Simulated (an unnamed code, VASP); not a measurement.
Given: the input of a run of the unnamed code on CaO.

input.yaml

```yaml
crystal:
  lattice:
    - [-1.6786782556, 1.6786782556, 8.5698743849]
    - [1.6786782556, -1.6786782556, 8.5698743849]
    - [1.6786782556, 1.6786782556, -8.5698743849]
  atoms:
    - { symbol: Ca, position: [0.679597, 0.679597, 0.0] }
    - { symbol: Ca, position: [0.320403, 0.320403, 0.0] }
    - { symbol: O, position: [0.818186, 0.818186, 0.0] }
    - { symbol: O, position: [0.181814, 0.181814, 0.0] }
hamiltonian:
  xc: pbe
  pseudopotentials: { kind: paw }
kpoints:
  mp_grid: { grid: [11, 11, 11] }
scf:
  occupations: { method: fermi_dirac, width: 0.05 }
output:
  forces: true
  stress: true
  eigenvalues: true
```

Potentials or basis: unnamed-code PAW.

The run is started by

```bash
$ dft run input.yaml --threads 2 --pin off --max-ram 5120MiB --backend cpu --events-out ev --progress --plain --runs-dir out
```

Task: Set up the same calculation for VASP 6.6.1. Potentials there: VASP PAW PBE potentials, release 64 (Ca_sv, O).

Result: As run (the cutoff follows the program's own potentials):

The input INCAR:

```
ALGO = Normal ; EDIFF = 1E-6
ENCUT = 520 ; GGA = PE
ISIF = 2 ; ISMEAR = -1
LASPH = T ; LCHARG = F
LREAL = F ; LWAVE = F
NBANDS = 24 ; NELM = 80
PREC = Accurate ; SIGMA = 0.05
```

KPOINTS

```
k-points
0
Gamma
  11 11 11
```

POSCAR

```
CaO
1.0
   -1.6786782556      1.6786782556      8.5698743849
    1.6786782556     -1.6786782556      8.5698743849
    1.6786782556      1.6786782556     -8.5698743849
Ca O
2 2
Direct
    0.6795970000      0.6795970000      0.0000000000
    0.3204030000      0.3204030000      0.0000000000
    0.8181860000      0.8181860000      0.0000000000
    0.1818140000      0.1818140000      0.0000000000
```

Potentials or basis: VASP PAW PBE potentials, release 64 (Ca_sv, O).

Launch:

```bash
$ cat potpaw_PBE.64/Ca_sv/POTCAR potpaw_PBE.64/O/POTCAR > POTCAR
$ mpirun -np 1 vasp_std > vasp.out
```

Both were run:

|  | VASP | unnamed code | unnamed code less VASP |
| --- | --- | --- | --- |
| gap on the k mesh at the Fermi level (eV) | 2.07 | 2.08 | +0.015 |
| least direct gap on the mesh (eV) | 2.07 | 2.08 | +0.015 |
| pressure (GPa) | -1.3 | -1.6 | -0.30 |
| traceless stress, the component that is largest in VASP (GPa) | 0.63 | 0.80 | +0.174 |
| rms of the force components (eV/Å) | 0.052 | 0.068 | +0.0164 |

Atom by atom the forces differ by 0.017 eV/Å (rms over components).

Noted on the unnamed code's run: odd divisions of the mesh miss points on the zone boundary, where band edges often lie, so the gap on the mesh can be too wide.

Run times:

- unnamed code: 10 s of wall time on 2 threads of an Intel Xeon at 2.5 GHz (Skylake/Cascade Lake), started by `dft run input.yaml --threads 2 --pin off --max-ram 5120MiB --backend cpu --events-out ev --progress --plain --runs-dir out`.

Each time is that of a single run on a shared host, so it is rough. A run may also have computed things that aren't shown. The unnamed code was a development build.
